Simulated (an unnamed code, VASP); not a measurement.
P: VASP beside the unnamed code

```
P
1.0
     3.29619    0.00000    0.00000
     0.00000    4.43916    0.00000
     0.00000    0.00000   21.74620
P
8
Direct
  0.50000 0.91750 0.20693
  0.00000 0.58250 0.20693
  0.50000 0.08250 0.30456
  0.00000 0.41750 0.30456
  0.62500 0.20750 0.49586
  0.12500 0.87251 0.49586
  0.62500 0.37251 0.59349
  0.12500 0.70750 0.59349
```

Alike in both runs: task single point; functional PBE; dispersion D3(BJ); k mesh 8 × 6 × 1; occupations gaussian, width 0.05 eV; no spin polarisation.

|  | VASP | unnamed code |
| --- | --- | --- |
| version | VASP 6.6.1 | unnamed code |
| potentials or method | VASP PAW PBE potentials, release 64 (P) | scalar-relativistic, plane waves, PAW |
| plane-wave cutoff (eV) | 520 | 420 |
| valence electrons in the cell | 40 | 40 |

The unnamed code gave:

* gap on the k mesh at the Fermi level (eV): 0.50
* least direct gap on the mesh (eV): 0.50
* rms of the force components (eV/Å): 0.034

Question: What did VASP give for the same quantities?

Answer: gap on the k mesh at the Fermi level (eV): 0.52; least direct gap on the mesh (eV): 0.52; rms of the force components (eV/Å): 0.032.

Atom by atom the forces differ by 0.031 eV/Å (rms over components).

Time and hardware:

|  | VASP | unnamed code |
| --- | --- | --- |
| wall time | not given | 31 s |
| run on | 1 core | 1 thread |
| processor | AMD EPYC 9R45 (Zen 5) | Arm Neoverse V1 |
| launch command | `mpirun -np 1 vasp_std > vasp.out` | `dft run input.yaml --threads 1 --pin off --max-ram 3072MiB --backend cpu --events-out ev --progress --plain --runs-dir out` |

Each run was timed once on a host shared with other jobs, which can slow it. A run may also have computed things that aren't shown. The unnamed code was a development build.
